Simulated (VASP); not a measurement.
Si, 2 atoms in the cell. The structure is hexagonal, space group P6_3/mmc (No. 194). The conventional cell has a = 2.573 Å, b = 2.573 Å, c = 4.396 Å, α = 90.00°, β = 90.00°, γ = 120.00°. Si (site symmetry -6m2) has 12 Si at 2.57 to 2.65 Å within 3.4 Å. This isn't the form of Si at room conditions, which is diamond.

| Property | Result |
| --- | --- |
| Program | VASP 6.6.1 |
| Task | relaxation of shape and atoms at fixed volume |
| Functional | r2SCAN |
| Potentials or basis | VASP PAW PBE potentials, release 64 (Si) |
| Cutoff | 600 eV |
| k mesh | 20 × 20 × 10 |
| Occupations | gaussian, width 0.05 eV |
| Spin | no spin polarisation |
| Dipole correction | no |
| Further INCAR settings | ALGO = Normal; EDIFF = 1e-06; IBRION = 2; EDIFFG = -0.01; NSW = 60; ISIF = 4 |

Potentials or basis: VASP PAW PBE potentials, release 64 (Si).

The run is started by

```sh
$ cat potpaw_PBE.64/Si/POTCAR > POTCAR
$ cp INCAR.step1 INCAR
$ mpirun -np 1 vasp_std > vasp.out
$ cp INCAR.step2 INCAR
$ mpirun -np 1 vasp_std > vasp.out
```

Hardware: 1 thread of Intel(R) Xeon(R) Platinum 8259CL CPU @ 2.50GHz (Skylake/Cascade Lake), with other jobs on the host.

How long does it take, and how much memory?

It took 4.1 min on 1 thread of Intel(R) Xeon(R) Platinum 8259CL CPU @ 2.50GHz (Skylake/Cascade Lake) (shared host), peak memory 0.19 GiB. Counts: k points 264, ion steps 3.
